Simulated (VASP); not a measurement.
# GaN in VASP: single point with PBE+D3(BJ)

Aim: the single point of GaN with PBE+D3(BJ).

Program: VASP 6.6.1. These are calculated values, not measurements. Logs are shortened: lines on timing, memory, paths and dates and some standing lists are left out, and cuts for length are marked.

**1. The cell of the first run**

The cell holds a slab with vacuum, 2 atoms: a = 3.312 Å, b = 3.312 Å, c = 21.320 Å, α = 90.00°, β = 90.00°, γ = 120.00°.

**2. Single point, PBE+D3(BJ)**

File INCAR:

```
SYSTEM = GaN
ALGO = Normal ; DIPOL = 0.5 0.5 0.642
EDIFF = 1E-6 ; ENCUT = 520
GGA = PE ; GGA_COMPAT = .FALSE.
IDIPOL = 3 ; ISIF = 2
ISMEAR = 0 ; IVDW = 12
LASPH = .TRUE. ; LCHARG = .FALSE.
LDIPOL = .TRUE. ; LREAL = .FALSE.
LWAVE = .FALSE. ; NBANDS = 16
NELM = 120 ; NELMDL = -8
PREC = Accurate ; SIGMA = 0.04
```

File KPOINTS:

```
k-points
0
G
  12 12 1
  0 0 0
```

File POSCAR:

```
GaN
1.0
    3.3117447945      0.0000000000      0.0000000000
   -1.6558723973      2.8680551229      0.0000000000
    0.0000000000      0.0000000000     21.3200000000
Ga N
1 1
Direct
    0.3333333333      0.6666666667      0.6405911379
    0.0000000000      0.0000000000      0.6426131318
```

Potentials or basis: VASP PAW PBE potentials, release 64 (Ga_d, N).

Command:

```bash
$ cat potpaw_PBE.64/Ga_d/POTCAR potpaw_PBE.64/N/POTCAR > POTCAR
$ mpirun -np 1 vasp_std > vasp.out
```

OUTCAR:

```text
SYSTEM = GaN
   EDIFF = 1E-6
   ENCUT = 520
   GGA = PE
   ISIF = 2
   ISMEAR = 0
   IVDW = 12
   LASPH = .TRUE.
   LREAL = .FALSE.
   NELM = 120
   NELMDL = -8
   PREC = Accurate
 IVDW          = 12

 ion  position               nearest neighbor table
   1  0.333  0.667  0.641-   2 1.91   2 1.91   2 1.91
   2  0.000  0.000  0.643-   1 1.91   1 1.91   1 1.91

  LATTYP: Found a hexagonal cell.
 ALAT       =     3.3117447945
 C/A-ratio  =     6.4376941229

  Lattice vectors:

 A1 = (   3.3117447945,   0.0000000000,   0.0000000000)
 A2 = (  -1.6558723973,   2.8680551229,   0.0000000000)
 A3 = (   0.0000000000,   0.0000000000,  21.3200000000)

Analysis of symmetry for initial positions (statically):
=====================================================================
 Subroutine PRICEL returns:
 Original cell was already a primitive cell.

 Routine SETGRP: Setting up the symmetry group for a
 hexagonal supercell.

 Subroutine GETGRP returns: Found  6 space group operations
 (whereof  6 operations were pure point group operations)
 out of a pool of 24 trial point group operations.

The static configuration has the point symmetry C_3v.

Analysis of symmetry for dynamics (positions and initial velocities):
=====================================================================
 Subroutine PRICEL returns:
 Original cell was already a primitive cell.

 Routine SETGRP: Setting up the symmetry group for a
 hexagonal supercell.

 Subroutine GETGRP returns: Found  6 space group operations
 (whereof  6 operations were pure point group operations)
 out of a pool of 24 trial point group operations.

The dynamic configuration has the point symmetry C_3v.

 Subroutine INISYM returns: Found  6 space group operations
 (whereof  6 operations are pure point group operations),
 and found     1 'primitive' translations

----------------------------------------------------------------------------------------

                                     Primitive cell

  volume of cell :     202.5030

  direct lattice vectors                    reciprocal lattice vectors
     3.311744795  0.000000000  0.000000000     0.301955634  0.174334167  0.000000000
    -1.655872397  2.868055123  0.000000000     0.000000000  0.348668333  0.000000000
     0.000000000  0.000000000 21.320000000     0.000000000  0.000000000  0.046904315

  length of vectors
[... 81 lines left out ...]
   NFREE  =      0    steps in history (QN), initial steepest desc. (CG)
   ISIF   =      2    stress and relaxation
   ISYM   =      2    0-nonsym 1-usesym 2-fastsym
   POTIM  = 0.5000    time-step for ionic-motion
   TEBEG  =    0.0;   TEEND  =   0.0 temperature during run
   PSTRESS=    0.0 pullay stress
   NELECT =      18.0000    total number of electrons
   NUPDOWN=      -1.0000    fix difference up-down
   EMIN   =  10.00;   EMAX   =-10.00  energy-range for DOS
   EFERMI =   0.00;   METHOD = LEGACY
   ISMEAR =     0;   SIGMA  =   0.04  broadening in eV -4-tet -1-fermi 0-gaus
   EFERMI_NEDOS =   21; number of points for ismear=-14 and -15
   IALGO  =     38    algorithm
   IMIX   =      4    mixing-type and parameters
     AMIX     =   0.40;   BMIX     =  1.00
     AMIX_MAG =   1.60;   BMIX_MAG =  1.00
  volume/ion in A,a.u.               =     101.25       683.28
  Fermi-wavevector in a.u.,A,eV,Ry     =   0.730615  1.380662  7.262763  0.533798
  Thomas-Fermi vector in A             =   1.822628
   LORBIT       =      0    0 simple, 1 ext, 2 COOP (PROOUT), +10 PAW based schemes
   GGA     = PE    functional components
   LHFCALC =     F    Hartree Fock is set to
   AEXX    =    0.0000 exact exchange contribution
   IVDW    =    12    specifies the selected vdW correction
   LEPSILON=     F    determine dielectric tensor
   LRPA    =     F    only Hartree local field effects (RPA)
 non-spin polarized calculation
 Gauss-broadening in eV      SIGMA  =   0.04
  energy-cutoff  :      520.00
  volume of cell :      202.50
 maximum number of plane-waves:      5482
 NGX is ok and might be reduce to    28
   NGX = 13   NGY = 13   NGZ = 79

 dipolmoment           0.000000      0.000000     -0.000000 electrons x Angstroem

 number of electron      17.9999998 magnetization

 dipolmoment           0.000000      0.000000      0.012205 electrons x Angstroem

 Free energy of the ion-electron system (eV)
  ---------------------------------------------------
  ext. energy  EPLUGINS =         0.00000000
  ---------------------------------------------------
  free energy    TOTEN  =       -11.35542333 eV

  energy without entropy =      -11.35542333  energy(sigma->0) =      -11.35542333

 E-fermi :  -3.9146     XC(G=0):  -2.0374

 val. band max:       -4.1493103442   @ k =   0.3333   0.3333   0.0000
 cond. band min:      -2.5790954545   @ k =   0.0000   0.0000   0.0000
 fundamental gap:      1.5702148898
 Fermi energy:        -3.9145726509

 k-point     1 :       0.0000    0.0000    0.0000
  band No.  band energies     occupation
      1     -19.0957      2.00000
      2     -17.6475      2.00000
      3     -17.6475      2.00000
      4     -17.5155      2.00000
      5     -17.5155      2.00000
      6     -16.7647      2.00000
[... 338 lines left out ...]
      3     -17.5889      2.00000
      4     -17.5550      2.00000
      5     -17.4258      2.00000
      6     -15.3200      2.00000
[... 8 lines left out ...]
     15       6.6514      0.00000
     16       6.8743      0.00000

------------------------ aborting loop because EDIFF is reached ----------------------------------------

 vacuum level on the upper side and lower side of the slab       (xc-potential included)        -0.050        -0.280

 Edisp (eV)   -0.16530

 E8    (eV) :    -0.0703

  FORCE on cell =-STRESS in cart. coord.  units (eV):
  Direction    XX          YY          ZZ          XY          YZ          ZX
  --------------------------------------------------------------------------------------
  -------------------------------------------------------------------------------------
  Total      -3.17242    -3.17242    -0.01887     0.00000     0.00000     0.00000
  in kB     -25.09975   -25.09975    -0.14929     0.00000     0.00000     0.00000
  external pressure =      -16.78 kB  Pullay stress =        0.00 kB

 VOLUME and BASIS-vectors are now :
 -----------------------------------------------------------------------------
  energy-cutoff  :      520.00
  volume of cell :      202.50
      direct lattice vectors                 reciprocal lattice vectors
     3.311744795  0.000000000  0.000000000     0.301955634  0.174334167  0.000000000
    -1.655872397  2.868055123  0.000000000     0.000000000  0.348668333  0.000000000
     0.000000000  0.000000000 21.320000000     0.000000000  0.000000000  0.046904315

 POSITION                                       TOTAL-FORCE (eV/Angst)
 -----------------------------------------------------------------------------------
     -0.00000      1.91204     13.65740         0.000000      0.000000      0.163906
      0.00000      0.00000     13.70051        -0.000000     -0.000000     -0.163906
 -----------------------------------------------------------------------------------
    total drift:                                0.000001     -0.000001     -0.000144

  FREE ENERGIE OF THE ION-ELECTRON SYSTEM (eV)
  ---------------------------------------------------
  free  energy   TOTEN  =       -11.5207259617 eV

  energy  without entropy=      -11.5207259617  energy(sigma->0) =      -11.52072596

 vacuum level on the upper side and lower side of the slab         1.136         0.903
```

OSZICAR:

```text
N       E                     dE             d eps       ncg     rms          rms(c)
DAV:   1     0.108167466846E+03    0.10817E+03   -0.76404E+03   632   0.900E+02
DAV:   2     0.529810478795E+01   -0.10287E+03   -0.96229E+02   728   0.215E+02
DAV:   3    -0.132509651148E+02   -0.18549E+02   -0.18291E+02   728   0.835E+01
[... 17 lines left out ...]
DAV:  21    -0.113553924157E+02   -0.48049E-04   -0.51194E-06   704   0.161E-02    0.296E-03
DAV:  22    -0.113554153954E+02   -0.22980E-04   -0.15691E-06   568   0.896E-03    0.291E-03
DAV:  23    -0.113554204558E+02   -0.50603E-05   -0.21292E-07   536   0.483E-03    0.941E-04
DAV:  24    -0.113554227703E+02   -0.23145E-05   -0.12155E-07   480   0.460E-03    0.138E-04
DAV:  25    -0.113554233331E+02   -0.56282E-06   -0.38747E-08   568   0.126E-03
   1 F= -.11520726E+02 E0= -.11520726E+02  d E =-.346459E-18
```

It took 2.2 min on 1 thread of AMD EPYC (Zen 3), shared host; peak memory 0.34 GiB.

What came out:

```yaml
Free_energy: -11.5207 eV
Largest_force: 0.164 eV/Å
Band_gap_on_the_k_mesh: 1.57 eV (least direct gap 2.08 eV)
Dispersion_energy_per_atom: -0.083 eV
```

Forces in eV/Å, atoms in the order of the input:
```
Ga   0.000  0.000  0.164
N    0.000  0.000 -0.164
```
